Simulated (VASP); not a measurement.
# MgBe3S (Pm-3m) in VASP: relaxation of cell and atoms with PBE

Aim: the relaxation of cell and atoms of MgBe3S with PBE.

Everything below comes from runs of VASP 6.6.1. Logs are shortened: lines on timing, memory, paths and dates and some standing lists are left out, and cuts for length are marked.

## (1) The cell of the first run

The structure is cubic, space group Pm-3m (No. 221). The conventional cell has a = 4.136 Å, b = 4.136 Å, c = 4.136 Å, α = 90.00°, β = 90.00°, γ = 90.00°. Mg (site symmetry m-3m) has 12 Be at 2.92 Å and 8 S at 3.58 Å within 3.9 Å. Within 2.7 Å of Be (site symmetry 4/mmm) lie 2 S at 2.07 Å. Within 2.7 Å of S (site symmetry m-3m) lie 6 Be at 2.07 Å.

The cell was generated, and may not be a known phase.

## (2) Relaxation of cell and atoms, PBE

INCAR

```
PREC     = Accurate       # precision mode
ENCUT    = 600            # plane-wave cutoff, eV
EDIFF    = 1E-7           # SCF threshold, eV
ISMEAR   = 0              # smearing method
SIGMA    = 0.1            # smearing width, eV
LREAL    = F              # projectors in reciprocal space
LASPH    = T              # aspherical terms in the spheres
NELM     = 120            # most SCF steps
ALGO     = Normal         # electronic algorithm
ISIF     = 3              # what is computed and relaxed
LWAVE    = F              # write WAVECAR
LCHARG   = F              # write CHGCAR
GGA      = PE             # functional
IBRION   = 2              # ionic algorithm
NSW      = 90             # ionic steps
EDIFFG   = -0.04          # ionic threshold
GGA_COMPAT= F            
NELMIN   = 4
```

KPOINTS

```
regular mesh
0
Gamma
  4 4 4
```

POSCAR

```
MgBe3S
1.0
    4.1360546700      0.0000000000      0.0000000000
    0.0000000000      4.1360546700      0.0000000000
    0.0000000000      0.0000000000      4.1360546700
Mg Be S
1 3 1
Direct
    0.0000000000      0.0000000000      0.0000000000
    0.0000000000      0.5000000000      0.5000000000
    0.5000000000      0.0000000000      0.5000000000
    0.5000000000      0.5000000000      0.0000000000
    0.5000000000      0.5000000000      0.5000000000
```

Potentials or basis: VASP PAW PBE potentials, release 64 (Mg, Be, S).

Run with:

```sh
$ cat potpaw_PBE.64/Mg/POTCAR potpaw_PBE.64/Be/POTCAR potpaw_PBE.64/S/POTCAR > POTCAR
$ mpirun -np 1 vasp_std > vasp.out
```

OUTCAR:

```text
PREC = Accurate
   ENCUT = 600
   EDIFF = 1E-7
   ISMEAR = 0
   LREAL = F
   LASPH = T
   NELM = 120
   ISIF = 3
   GGA = PE
   IBRION = 2
   NSW = 90
   EDIFFG = -0.04
   NELMIN = 4

 ion  position               nearest neighbor table
   1  0.000  0.000  0.000-   2 2.92   3 2.92   4 2.92   2 2.92   3 2.92   2 2.92   4 2.92   2 2.92
                             3 2.92   4 2.92   3 2.92   4 2.92
   2  0.000  0.500  0.500-   5 2.07   5 2.07   1 2.92   1 2.92   1 2.92   1 2.92
   3  0.500  0.000  0.500-   5 2.07   5 2.07   1 2.92   1 2.92   1 2.92   1 2.92
   4  0.500  0.500  0.000-   5 2.07   5 2.07   1 2.92   1 2.92   1 2.92   1 2.92
   5  0.500  0.500  0.500-   2 2.07   3 2.07   4 2.07   4 2.07   3 2.07   2 2.07

  LATTYP: Found a simple cubic cell.
 ALAT       =     4.1360546700

  Lattice vectors:

 A1 = (   4.1360546700,   0.0000000000,   0.0000000000)
 A2 = (   0.0000000000,   4.1360546700,   0.0000000000)
 A3 = (   0.0000000000,   0.0000000000,   4.1360546700)

Analysis of symmetry for initial positions (statically):
=====================================================================
 Subroutine PRICEL returns:
 Original cell was already a primitive cell.

 Routine SETGRP: Setting up the symmetry group for a
 simple cubic supercell.

 Subroutine GETGRP returns: Found 48 space group operations
 (whereof 48 operations were pure point group operations)
 out of a pool of 48 trial point group operations.

The static configuration has the point symmetry O_h .

Analysis of symmetry for dynamics (positions and initial velocities):
=====================================================================
 Subroutine PRICEL returns:
 Original cell was already a primitive cell.

 Routine SETGRP: Setting up the symmetry group for a
 simple cubic supercell.

 Subroutine GETGRP returns: Found 48 space group operations
 (whereof 48 operations were pure point group operations)
 out of a pool of 48 trial point group operations.

The dynamic configuration has the point symmetry O_h .

 Subroutine INISYM returns: Found 48 space group operations
 (whereof 48 operations are pure point group operations),
 and found     1 'primitive' translations

----------------------------------------------------------------------------------------

                                     Primitive cell

  volume of cell :      70.7553

  direct lattice vectors                    reciprocal lattice vectors
     4.136054670  0.000000000  0.000000000     0.241776301  0.000000000  0.000000000
     0.000000000  4.136054670  0.000000000     0.000000000  0.241776301  0.000000000
     0.000000000  0.000000000  4.136054670     0.000000000  0.000000000  0.241776301

  length of vectors
     4.136054670  4.136054670  4.136054670     0.241776301  0.241776301  0.241776301

  position of ions in fractional coordinates (direct lattice)
     0.000000000  0.000000000  0.000000000
     0.000000000  0.500000000  0.500000000
     0.500000000  0.000000000  0.500000000
     0.500000000  0.500000000  0.000000000
     0.500000000  0.500000000  0.500000000

  ion indices of the primitive-cell ions
   primitive index   ion index
                 1           1
                 2           2
                 3           3
                 4           4
                 5           5

----------------------------------------------------------------------------------------

 KPOINTS: regular mesh

Automatic generation of k-mesh.
 Grid dimensions read from file:
 generate k-points for:    4    4    4

 Generating k-lattice:

  Cartesian coordinates                     Fractional coordinates (reciprocal lattice)
     0.060444075  0.000000000  0.000000000     0.250000000  0.000000000  0.000000000
     0.000000000  0.060444075  0.000000000     0.000000000  0.250000000  0.000000000
     0.000000000  0.000000000  0.060444075     0.000000000  0.000000000  0.250000000

  Length of vectors
     0.060444075  0.060444075  0.060444075

  Shift w.r.t. Gamma in fractional coordinates (k-lattice)
     0.000000000  0.000000000  0.000000000

 Subroutine IBZKPT returns following result:
 ===========================================

 Found     10 irreducible k-points:

 Following reciprocal coordinates:
            Coordinates               Weight
  0.000000  0.000000  0.000000      1.000000
  0.250000  0.000000  0.000000      6.000000
  0.500000  0.000000  0.000000      3.000000
  0.250000  0.250000  0.000000     12.000000
  0.500000  0.250000  0.000000     12.000000
  0.500000  0.500000  0.000000      3.000000
  0.250000  0.250000  0.250000      8.000000
  0.500000  0.250000  0.250000     12.000000
  0.500000  0.500000  0.250000      6.000000
  0.500000  0.500000  0.500000      1.000000
   k-points           NKPTS =     10   k-points in BZ     NKDIM =     10   number of bands    NBANDS=     11
   number of dos      NEDOS =    301   number of ions     NIONS =      5
   total plane-waves  NPLWV =  46656
   dimension x,y,z NGX =    36 NGY =   36 NGZ =   36
   dimension x,y,z NGXF=    72 NGYF=   72 NGZF=   72
   ions per type =               1   3   1
   NGX,Y,Z   is equivalent  to a cutoff of  14.47, 14.47, 14.47 a.u.
   NGXF,Y,Z  is equivalent  to a cutoff of  28.94, 28.94, 28.94 a.u.
 SYSTEM =  unknown system
   PREC   = accura    normal or accurate (medium, high low for compatibility)
   ISTART =      0    job   : 0-new  1-cont  2-samecut
   ICHARG =      2    charge: 1-file 2-atom 10-const
   ISPIN  =      1    spin polarized calculation?
   LNONCOLLINEAR =      F non collinear calculations
   LSORBIT =      F    spin-orbit coupling
   LASPH  =      T    aspherical Exc in radial PAW
   ENCUT  =  600.0 eV  44.10 Ry    6.64 a.u.   8.26  8.26  8.26*2*pi/ulx,y,z
   NELM   =    120;   NELMIN=  4; NELMDL= -5     # of ELM steps
   EDIFF  = 0.1E-06   stopping-criterion for ELM
   LREAL  =      F    real-space projection
   EDIFFG = -.4E-01   stopping-criterion for IOM
   NSW    =     90    number of steps for IOM
   IBRION =      2    ionic relax: 0-MD 1-quasi-New 2-CG
   NFREE  =      1    steps in history (QN), initial steepest desc. (CG)
   ISIF   =      3    stress and relaxation
   ISYM   =      2    0-nonsym 1-usesym 2-fastsym
   POTIM  = 0.5000    time-step for ionic-motion
   TEBEG  =    0.0;   TEEND  =   0.0 temperature during run
   PSTRESS=    0.0 pullay stress
   NELECT =      14.0000    total number of electrons
   NUPDOWN=      -1.0000    fix difference up-down
   EMIN   =  10.00;   EMAX   =-10.00  energy-range for DOS
   EFERMI =   0.00;   METHOD = LEGACY
   ISMEAR =     0;   SIGMA  =   0.10  broadening in eV -4-tet -1-fermi 0-gaus
   EFERMI_NEDOS =   21; number of points for ismear=-14 and -15
   IALGO  =     38    algorithm
   IMIX   =      4    mixing-type and parameters
     AMIX     =   0.40;   BMIX     =  1.00
     AMIX_MAG =   1.60;   BMIX_MAG =  1.00
  volume/ion in A,a.u.               =      14.15        95.50
  Fermi-wavevector in a.u.,A,eV,Ry     =   0.953962  1.802727 12.381903  0.910044
  Thomas-Fermi vector in A             =   2.082665
   LORBIT       =      0    0 simple, 1 ext, 2 COOP (PROOUT), +10 PAW based schemes
   GGA     = PE    functional components
   LHFCALC =     F    Hartree Fock is set to
   AEXX    =    0.0000 exact exchange contribution
   IVDW    =     0    specifies the selected vdW correction
   LEPSILON=     F    determine dielectric tensor
   LRPA    =     F    only Hartree local field effects (RPA)
 conjugate gradient relaxation of ions
 non-spin polarized calculation
 Gauss-broadening in eV      SIGMA  =   0.10
  energy-cutoff  :      600.00
  volume of cell :       70.76
 maximum number of plane-waves:      2383
 NGX is ok and might be reduce to    36

--------------------------------------- Ionic step        1  -------------------------------------------

 number of electron      14.0000001 magnetization

 Free energy of the ion-electron system (eV)
  ---------------------------------------------------
  ext. energy  EPLUGINS =         0.00000000
  ---------------------------------------------------
  free energy    TOTEN  =       -13.45229725 eV

  energy without entropy =      -13.44282895  energy(sigma->0) =      -13.44756310

------------------------ aborting loop because EDIFF is reached ----------------------------------------

  FORCE on cell =-STRESS in cart. coord.  units (eV):
  Direction    XX          YY          ZZ          XY          YZ          ZX
  --------------------------------------------------------------------------------------
  -------------------------------------------------------------------------------------
  Total        1.2618881      1.2618881      1.2618881     -0.0000000     -0.0000000      0.0000000
  in kB       28.5741033     28.5741033     28.5741033     -0.0000000     -0.0000000      0.0000000
  external PRESSURE =      28.5741033 kB  Pullay stress =       0.0000000 kB

 VOLUME and BASIS-vectors are now :
 -----------------------------------------------------------------------------
  energy-cutoff  :      600.00
  volume of cell :       70.76
      direct lattice vectors                 reciprocal lattice vectors
     4.136054670  0.000000000  0.000000000     0.241776301  0.000000000  0.000000000
     0.000000000  4.136054670  0.000000000     0.000000000  0.241776301  0.000000000
     0.000000000  0.000000000  4.136054670     0.000000000  0.000000000  0.241776301
[... 40 lines left out ...]
 POSITION                                       TOTAL-FORCE (eV/Angst)
 -----------------------------------------------------------------------------------
      0.00000      0.00000      0.00000         0.000000      0.000000      0.000000
     -0.00000      2.09321      2.09321         0.000000     -0.000000      0.000000
      2.09321     -0.00000      2.09321         0.000000     -0.000000      0.000000
      2.09321      2.09321      0.00000         0.000000      0.000000      0.000000
      2.09321      2.09321      2.09321        -0.000000     -0.000000      0.000000
 -----------------------------------------------------------------------------------
    total drift:                                0.000000      0.000000      0.000000

  FREE ENERGIE OF THE ION-ELECTRON SYSTEM (eV)
  ---------------------------------------------------
  free  energy   TOTEN  =       -13.4792263832 eV

  energy  without entropy=      -13.4645398803  energy(sigma->0) =      -13.47188313

--------------------------------------- Ionic step        3  -------------------------------------------

 number of electron      14.0000001 magnetization

 Free energy of the ion-electron system (eV)
  ---------------------------------------------------
  ext. energy  EPLUGINS =         0.00000000
  ---------------------------------------------------
  free energy    TOTEN  =       -13.48045947 eV

  energy without entropy =      -13.46472542  energy(sigma->0) =      -13.47259244

 E-fermi :   5.1317     XC(G=0):  -9.3645

 val. band max:        5.0201941400   @ k =   0.5000   0.2500   0.0000
 cond. band min:       5.1361555137   @ k =   0.5000   0.0000   0.0000
 fundamental gap:      0.1159613737
 Fermi energy:         5.1317091749

 k-point     1 :       0.0000    0.0000    0.0000
  band No.  band energies     occupation
      1     -11.0434      2.00000
      2      -2.1376      2.00000
      3      -2.1376      2.00000
      4      -2.1376      2.00000
      5       0.1673      2.00000
      6       4.1224      2.00000
      7       4.1224      2.00000
      8       7.0069      0.00000
      9       7.0069      0.00000
     10       7.0069      0.00000
     11       9.0063      0.00000

 k-point     2 :       0.2500    0.0000    0.0000
  band No.  band energies     occupation
      1     -10.9911      2.00000
      2      -2.9926      2.00000
      3      -1.9993      2.00000
      4      -1.9993      2.00000
      5       1.2821      2.00000
      6       4.1964      2.00000
      7       4.4861      2.00000
      8       6.0166      0.00000
      9       6.0166      0.00000
     10       7.1116      0.00000
     11       7.6027      0.00000
[... 132 lines left out ...]
 POSITION                                       TOTAL-FORCE (eV/Angst)
 -----------------------------------------------------------------------------------
      0.00000      0.00000      0.00000         0.000000      0.000000      0.000000
     -0.00000      2.10056      2.10056         0.000000     -0.000000      0.000000
      2.10056     -0.00000      2.10056         0.000000     -0.000000      0.000000
      2.10056      2.10056      0.00000         0.000000      0.000000      0.000000
      2.10056      2.10056      2.10056        -0.000000     -0.000000      0.000000
 -----------------------------------------------------------------------------------
    total drift:                                0.000000      0.000000      0.000000

  FREE ENERGIE OF THE ION-ELECTRON SYSTEM (eV)
  ---------------------------------------------------
  free  energy   TOTEN  =       -13.4804594677 eV

  energy  without entropy=      -13.4647254207  energy(sigma->0) =      -13.47259244

 reached required accuracy - stopping structural energy minimisation
```

Run time: 25 s. Hardware: 1 thread of Intel Xeon (Emerald Rapids), shared host; peak memory 0.21 GiB.

What came out:

* Free energy: -13.4805 eV
* Relaxed volume: 14.83 Å³/atom
* Relaxed cell: a = 4.201 Å, b = 4.201 Å, c = 4.201 Å, α = 90.00°, β = 90.00°, γ = 90.00°
* Space group after relaxing (to 0.1 Å): Pm-3m (No. 221)
* Energy gained by relaxing: 5.6 meV/atom
* Ionic steps: 3
* Pressure after relaxing: 0.0 GPa
* Band gap on the k mesh: zero (bands 7 and 8 overlap by 0.54 eV)

The path:
```csv
step,energy change (eV),largest force (eV/Å),pressure (GPa),volume (Å³)
1,0.0000,0.0000,2.86,70.76
2,-0.0269,0.0000,0.55,73.37
3,-0.0282,0.0000,-0.03,74.15
```

Final structure:
```
Mg Be S
1.0
     4.20113    0.00000    0.00000
     0.00000    4.20113    0.00000
     0.00000    0.00000    4.20113
Mg Be S
1 3 1
Cartesian
  0.0000 0.0000 0.0000
  0.0000 2.1006 2.1006
  2.1006 0.0000 2.1006
  2.1006 2.1006 0.0000
  2.1006 2.1006 2.1006
```

Caveat: the k points lie up to 0.37 Å⁻¹ apart in the final cell, too coarse for converged energies and pressures of a metal; semilocal functionals underestimate gaps, and a narrow one can read as zero.

The gap in the log of VASP goes by the Fermi energy; the results here count the filled bands.